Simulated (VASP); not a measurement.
AlCu3, 4 atoms in the cell. The typed cell holds 4 atoms: a = 3.642 Å, b = 3.642 Å, c = 3.643 Å, α = 90.00°, β = 88.85°, γ = 90.00°.  This cell differs from its parent crystal: shear of c along a, cell held: +2.0 %.

| Property | Result |
| --- | --- |
| Program | VASP 6.6.1 |
| Task | single point |
| Functional | r2SCAN |
| Potentials or basis | VASP PAW PBE potentials, release 64 (Al, Cu) |
| Cutoff | 520 eV |
| k mesh | 14 × 14 × 14 |
| Occupations | gaussian, width 0.1 eV |
| Spin | no spin polarisation |
| Dipole correction | no |
| Further INCAR settings | ALGO = Normal; EDIFF = 1e-06; NBANDS = 26 |

Potentials or basis: VASP PAW PBE potentials, release 64 (Al, Cu).

Command:

```console
$ cat potpaw_PBE.64/Al/POTCAR potpaw_PBE.64/Cu/POTCAR > POTCAR
$ cp INCAR.step1 INCAR
$ mpirun -np 4 vasp_std > vasp.out
$ cp INCAR.step2 INCAR
$ mpirun -np 4 vasp_std > vasp.out
```

Hardware: 4 MPI ranks on Oxide Virtual Turin-like Processor, with other jobs on the host.

Question: How long does it take, and how much memory?

Answer: Run time: 29 min on 4 MPI ranks on Oxide Virtual Turin-like Processor, with other jobs on the host, peak memory 0.81 GiB a rank. Counts: k points 800.
